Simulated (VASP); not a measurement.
# AlN in VASP: single point with LDA

Aim: the single point of AlN with LDA.

All numbers are computed with VASP 6.6.1; they aren't measurements. Logs are shortened: lines on timing, memory, paths and dates and some standing lists are left out, and cuts for length are marked.

## Step 1: The cell of the first run

The cell holds a slab with vacuum, 2 atoms: a = 3.090 Å, b = 3.090 Å, c = 28.000 Å, α = 90.00°, β = 90.00°, γ = 120.00°.

## Step 2: Single point, LDA

INCAR reads:

```
PREC = Accurate ; ENCUT = 520
EDIFF = 1E-6 ; ISMEAR = 0
SIGMA = 0.02 ; LREAL = F
LASPH = T ; NELM = 120
ALGO = Normal ; ISIF = 2
LWAVE = F ; LCHARG = F
LDIPOL = T ; IDIPOL = 3
DIPOL = 0.5 0.5 0.500 ; GGA = CA
NBANDS = 11 ; GGA_COMPAT = F
NELMDL = -8
```

KPOINTS reads:

```
regular mesh
0
Gamma
  9 9 1
```

POSCAR reads:

```
AlN
1.0
    3.0904868651      0.0000000000      0.0000000000
   -1.5452434326      2.6764401353      0.0000000000
    0.0000000000      0.0000000000     28.0000000000
Al N
1 1
Direct
    0.3333333333      0.6666666667      0.5000000000
    0.6666666667      0.3333333333      0.5000000000
```

Potentials or basis: VASP PAW LDA potentials, release 64 (Al, N).

On the command line:

```console
$ cat potpaw_LDA.64/Al/POTCAR potpaw_LDA.64/N/POTCAR > POTCAR
$ mpirun -np 1 vasp_std > vasp.out
```

OUTCAR:

```text
PREC = Accurate
   ENCUT = 520
   EDIFF = 1E-6
   ISMEAR = 0
   LREAL = F
   LASPH = T
   NELM = 120
   ISIF = 2
   GGA = CA
   NELMDL = -8

 ion  position               nearest neighbor table
   1  0.333  0.667  0.500-   2 1.78   2 1.78   2 1.78
   2  0.667  0.333  0.500-   1 1.78   1 1.78   1 1.78

  LATTYP: Found a hexagonal cell.
 ALAT       =     3.0904868651
 C/A-ratio  =     9.0600611561

  Lattice vectors:

 A1 = (   3.0904868651,   0.0000000000,   0.0000000000)
 A2 = (  -1.5452434326,   2.6764401353,   0.0000000000)
 A3 = (   0.0000000000,   0.0000000000,  28.0000000000)

Analysis of symmetry for initial positions (statically):
=====================================================================
 Subroutine PRICEL returns:
 Original cell was already a primitive cell.

 Routine SETGRP: Setting up the symmetry group for a
 hexagonal supercell.

 Subroutine GETGRP returns: Found 12 space group operations
 (whereof 12 operations were pure point group operations)
 out of a pool of 24 trial point group operations.

The static configuration has the point symmetry D_3h.

Analysis of symmetry for dynamics (positions and initial velocities):
=====================================================================
 Subroutine PRICEL returns:
 Original cell was already a primitive cell.

 Routine SETGRP: Setting up the symmetry group for a
 hexagonal supercell.

 Subroutine GETGRP returns: Found 12 space group operations
 (whereof 12 operations were pure point group operations)
 out of a pool of 24 trial point group operations.

The dynamic configuration has the point symmetry D_3h.

 Subroutine INISYM returns: Found 12 space group operations
 (whereof 12 operations are pure point group operations),
 and found     1 'primitive' translations

----------------------------------------------------------------------------------------

                                     Primitive cell

  volume of cell :     231.6021

  direct lattice vectors                    reciprocal lattice vectors
     3.090486865  0.000000000  0.000000000     0.323573613  0.186815312  0.000000000
    -1.545243433  2.676440135  0.000000000     0.000000000  0.373630625  0.000000000
     0.000000000  0.000000000 28.000000000     0.000000000  0.000000000  0.035714286

  length of vectors
     3.090486865  3.090486865 28.000000000     0.373630625  0.373630625  0.035714286

  position of ions in fractional coordinates (direct lattice)
     0.333333333  0.666666667  0.500000000
     0.666666667  0.333333333  0.500000000

  ion indices of the primitive-cell ions
   primitive index   ion index
                 1           1
                 2           2

----------------------------------------------------------------------------------------

 KPOINTS: regular mesh

Automatic generation of k-mesh.
 Grid dimensions read from file:
 generate k-points for:    9    9    1

 Generating k-lattice:

  Cartesian coordinates                     Fractional coordinates (reciprocal lattice)
     0.035952624  0.020757257  0.000000000     0.111111111 -0.000000000  0.000000000
     0.000000000  0.041514514  0.000000000     0.000000000  0.111111111  0.000000000
     0.000000000  0.000000000  0.035714286     0.000000000  0.000000000  1.000000000

  Length of vectors
     0.041514514  0.041514514  0.035714286

  Shift w.r.t. Gamma in fractional coordinates (k-lattice)
     0.000000000  0.000000000  0.000000000

 Subroutine IBZKPT returns following result:
 ===========================================

 Found     12 irreducible k-points:

 Following reciprocal coordinates:
            Coordinates               Weight
  0.000000  0.000000  0.000000      1.000000
  0.111111  0.000000  0.000000      6.000000
  0.222222  0.000000  0.000000      6.000000
  0.333333 -0.000000  0.000000      6.000000
  0.444444  0.000000  0.000000      6.000000
  0.111111  0.111111  0.000000      6.000000
  0.222222  0.111111  0.000000     12.000000
  0.333333  0.111111  0.000000     12.000000
  0.444444  0.111111  0.000000      6.000000
  0.222222  0.222222  0.000000      6.000000
  0.333333  0.222222  0.000000     12.000000
  0.333333  0.333333  0.000000      2.000000
   k-points           NKPTS =     12   k-points in BZ     NKDIM =     12   number of bands    NBANDS=     11
   number of dos      NEDOS =    301   number of ions     NIONS =      2
   total plane-waves  NPLWV = 120960
   dimension x,y,z NGX =    24 NGY =   24 NGZ =  210
   dimension x,y,z NGXF=    48 NGYF=   48 NGZF=  420
   ions per type =               1   1
   NGX,Y,Z   is equivalent  to a cutoff of  12.91, 12.91, 12.47 a.u.
   NGXF,Y,Z  is equivalent  to a cutoff of  25.82, 25.82, 24.94 a.u.
 SYSTEM =  unknown system
   PREC   = accura    normal or accurate (medium, high low for compatibility)
   ISTART =      0    job   : 0-new  1-cont  2-samecut
   ICHARG =      2    charge: 1-file 2-atom 10-const
   ISPIN  =      1    spin polarized calculation?
   LNONCOLLINEAR =      F non collinear calculations
   LSORBIT =      F    spin-orbit coupling
   LASPH  =      T    aspherical Exc in radial PAW
   ENCUT  =  520.0 eV  38.22 Ry    6.18 a.u.   5.75  5.75 52.06*2*pi/ulx,y,z
   NELM   =    120;   NELMIN=  2; NELMDL= -8     # of ELM steps
   EDIFF  = 0.1E-05   stopping-criterion for ELM
   LREAL  =      F    real-space projection
[... 7 lines left out ...]
   TEBEG  =    0.0;   TEEND  =   0.0 temperature during run
   PSTRESS=    0.0 pullay stress
   NELECT =       8.0000    total number of electrons
   NUPDOWN=      -1.0000    fix difference up-down
   EMIN   =  10.00;   EMAX   =-10.00  energy-range for DOS
   EFERMI =   0.00;   METHOD = LEGACY
   ISMEAR =     0;   SIGMA  =   0.02  broadening in eV -4-tet -1-fermi 0-gaus
   EFERMI_NEDOS =   21; number of points for ismear=-14 and -15
   IALGO  =     38    algorithm
   IMIX   =      4    mixing-type and parameters
     AMIX     =   0.40;   BMIX     =  1.00
     AMIX_MAG =   1.60;   BMIX_MAG =  1.00
  volume/ion in A,a.u.               =     115.80       781.46
  Fermi-wavevector in a.u.,A,eV,Ry     =   0.533160  1.007526  3.867583  0.284259
  Thomas-Fermi vector in A             =   1.556978
   LORBIT       =      0    0 simple, 1 ext, 2 COOP (PROOUT), +10 PAW based schemes
   GGA     = CA    functional components
   LHFCALC =     F    Hartree Fock is set to
   AEXX    =    0.0000 exact exchange contribution
   IVDW    =     0    specifies the selected vdW correction
   LEPSILON=     F    determine dielectric tensor
   LRPA    =     F    only Hartree local field effects (RPA)
 non-spin polarized calculation
 Gauss-broadening in eV      SIGMA  =   0.02
  energy-cutoff  :      520.00
  volume of cell :      231.60
 maximum number of plane-waves:      6258
 NGX is ok and might be reduce to    24
   NGX = 11   NGY = 11   NGZ =105

 dipolmoment           0.000000      0.000000      0.000000 electrons x Angstroem

 number of electron       8.0000001 magnetization

 dipolmoment           0.000000      0.000000     -0.000000 electrons x Angstroem

 Free energy of the ion-electron system (eV)
  ---------------------------------------------------
  ext. energy  EPLUGINS =         0.00000000
  ---------------------------------------------------
  free energy    TOTEN  =       -15.11715573 eV

  energy without entropy =      -15.11715573  energy(sigma->0) =      -15.11715573

 E-fermi :  -4.4473     XC(G=0):  -1.5633

 val. band max:       -4.6084854742   @ k =   0.3333   0.3333   0.0000
 cond. band min:      -1.5956243807   @ k =   0.0000   0.0000   0.0000
 fundamental gap:      3.0128610936
 Fermi energy:        -4.4473389801

 k-point     1 :       0.0000    0.0000    0.0000
  band No.  band energies     occupation
      1     -18.1913      2.00000
      2      -6.9722      2.00000
      3      -5.2923      2.00000
      4      -5.2923      2.00000
      5      -1.5956      0.00000
      6       0.5162      0.00000
      7       1.0121      0.00000
      8       1.3639      0.00000
      9       1.3749      0.00000
     10       2.2226      0.00000
     11       2.2521      0.00000

 k-point     2 :       0.1111    0.0000    0.0000
  band No.  band energies     occupation
      1     -18.0509      2.00000
      2      -6.7981      2.00000
      3      -5.9367      2.00000
      4      -5.3908      2.00000
      5      -1.1701      0.00000
      6       0.7050      0.00000
      7       1.2769      0.00000
      8       1.6054      0.00000
      9       1.6600      0.00000
     10       2.4641      0.00000
     11       2.5190      0.00000

 k-point     3 :       0.2222    0.0000    0.0000
  band No.  band energies     occupation
      1     -17.6632      2.00000
      2      -7.2625      2.00000
      3      -6.3046      2.00000
      4      -5.6253      2.00000
      5      -0.2629      0.00000
      6       1.1433      0.00000
      7       2.0582      0.00000
      8       2.3135      0.00000
      9       2.4542      0.00000
     10       3.0511      0.00000
     11       3.3081      0.00000

 k-point     4 :       0.3333   -0.0000    0.0000
  band No.  band energies     occupation
      1     -17.1468      2.00000
      2      -8.5761      2.00000
      3      -5.8701      2.00000
      4      -5.6072      2.00000
      5       0.8085      0.00000
      6       1.2354      0.00000
      7       3.2712      0.00000
      8       3.4378      0.00000
      9       3.4812      0.00000
     10       4.0022      0.00000
     11       4.0331      0.00000

 k-point     5 :       0.4444    0.0000    0.0000
  band No.  band energies     occupation
      1     -16.7445      2.00000
      2      -9.4154      2.00000
      3      -6.0192      2.00000
      4      -5.0126      2.00000
      5       0.7766      0.00000
      6       1.5476      0.00000
      7       3.6451      0.00000
      8       4.8336      0.00000
      9       5.1532      0.00000
     10       5.4430      0.00000
     11       5.5095      0.00000

 k-point     6 :       0.1111    0.1111    0.0000
  band No.  band energies     occupation
      1     -17.7863      2.00000
      2      -6.8293      2.00000
      3      -6.4636      2.00000
      4      -5.6401      2.00000
      5      -0.5146      0.00000
      6       1.0260      0.00000
      7       1.8002      0.00000
      8       2.0810      0.00000
      9       2.2041      0.00000
     10       2.8652      0.00000
     11       3.0777      0.00000

 k-point     7 :       0.2222    0.1111    0.0000
  band No.  band energies     occupation
      1     -17.3293      2.00000
      2      -7.9995      2.00000
      3      -6.0497      2.00000
      4      -5.8612      2.00000
      5       0.5167      0.00000
      6       1.3336      0.00000
      7       2.8349      0.00000
      8       3.0035      0.00000
      9       3.2229      0.00000
     10       3.6262      0.00000
     11       4.0232      0.00000

 k-point     8 :       0.3333    0.1111    0.0000
  band No.  band energies     occupation
      1     -16.8539      2.00000
      2      -8.9943      2.00000
      3      -6.3816      2.00000
      4      -5.1851      2.00000
      5       1.0988      0.00000
      6       1.6374      0.00000
      7       3.7344      0.00000
      8       4.3142      0.00000
      9       4.4083      0.00000
     10       4.8397      0.00000
     11       4.8676      0.00000

 k-point     9 :       0.4444    0.1111    0.0000
  band No.  band energies     occupation
      1     -16.6388      2.00000
      2      -9.3970      2.00000
      3      -6.5050      2.00000
      4      -4.8532      2.00000
      5       0.8178      0.00000
      6       2.1386      0.00000
      7       3.9001      0.00000
      8       5.0370      0.00000
      9       5.7915      0.00000
     10       6.4529      0.00000
     11       6.4549      0.00000

 k-point    10 :       0.2222    0.2222    0.0000
  band No.  band energies     occupation
      1     -16.9006      2.00000
      2      -8.6132      2.00000
      3      -6.8270      2.00000
      4      -5.2589      2.00000
      5       1.3210      0.00000
      6       1.7097      0.00000
      7       4.1211      0.00000
      8       4.1500      0.00000
      9       4.2952      0.00000
     10       4.5324      0.00000
     11       4.6976      0.00000

 k-point    11 :       0.3333    0.2222    0.0000
  band No.  band energies     occupation
      1     -16.5829      2.00000
      2      -8.9583      2.00000
      3      -7.4061      2.00000
      4      -4.7782      2.00000
      5       1.2022      0.00000
      6       2.8984      0.00000
      7       4.2058      0.00000
      8       4.4031      0.00000
      9       5.8861      0.00000
     10       5.9455      0.00000
     11       6.1293      0.00000

 k-point    12 :       0.3333    0.3333    0.0000
  band No.  band energies     occupation
      1     -16.4726      2.00000
      2      -8.4615      2.00000
      3      -8.3106      2.00000
      4      -4.6085      2.00000
      5       1.4312      0.00000
      6       3.5860      0.00000
      7       3.6555      0.00000
      8       4.5885      0.00000
      9       6.2894      0.00000
     10       7.2488      0.00000
     11       7.7509      0.00000

------------------------ aborting loop because EDIFF is reached ----------------------------------------

 vacuum level on the upper side and lower side of the slab       (xc-potential included)        -0.010        -0.010

  FORCE on cell =-STRESS in cart. coord.  units (eV):
  Direction    XX          YY          ZZ          XY          YZ          ZX
  --------------------------------------------------------------------------------------
  -------------------------------------------------------------------------------------
  Total        0.1672835      0.1672835     -0.0134465     -0.0000000      0.0000000      0.0000000
  in kB        1.1572341      1.1572341     -0.0930199     -0.0000000      0.0000000      0.0000000
  external PRESSURE =       0.7404827 kB  Pullay stress =       0.0000000 kB

 VOLUME and BASIS-vectors are now :
 -----------------------------------------------------------------------------
  energy-cutoff  :      520.00
  volume of cell :      231.60
      direct lattice vectors                 reciprocal lattice vectors
     3.090486865  0.000000000  0.000000000     0.323573613  0.186815312  0.000000000
    -1.545243433  2.676440135  0.000000000     0.000000000  0.373630625  0.000000000
     0.000000000  0.000000000 28.000000000     0.000000000  0.000000000  0.035714286

 POSITION                                       TOTAL-FORCE (eV/Angst)
 -----------------------------------------------------------------------------------
     -0.00000      1.78429     14.00000         0.000000      0.000000      0.000000
      1.54524      0.89215     14.00000        -0.000000      0.000000      0.000000
 -----------------------------------------------------------------------------------
    total drift:                                0.000000     -0.000000      0.000000

  FREE ENERGIE OF THE ION-ELECTRON SYSTEM (eV)
  ---------------------------------------------------
  free  energy   TOTEN  =       -15.1171557252 eV

  energy  without entropy=      -15.1171557252  energy(sigma->0) =      -15.11715573

 vacuum level on the upper side and lower side of the slab         1.016         1.016
```

Run time: 43 s. Hardware: 1 thread of Intel Xeon 8481C, shared host; peak memory 0.26 GiB.

Results:

```
Free energy            : -15.1172 eV
Band gap on the k mesh : 3.01 eV (least direct gap 3.70 eV)
```

Levels at points of the mesh, in eV from the valence-band top:
| k point | band 2 | band 3 | band 4 | band 5 | band 6 | band 7 |
| --- | --- | --- | --- | --- | --- | --- |
| (0.00, 0.00, 0.00) | -2.36 | -0.68 | -0.68 | 3.01 | 5.12 | 5.62 |
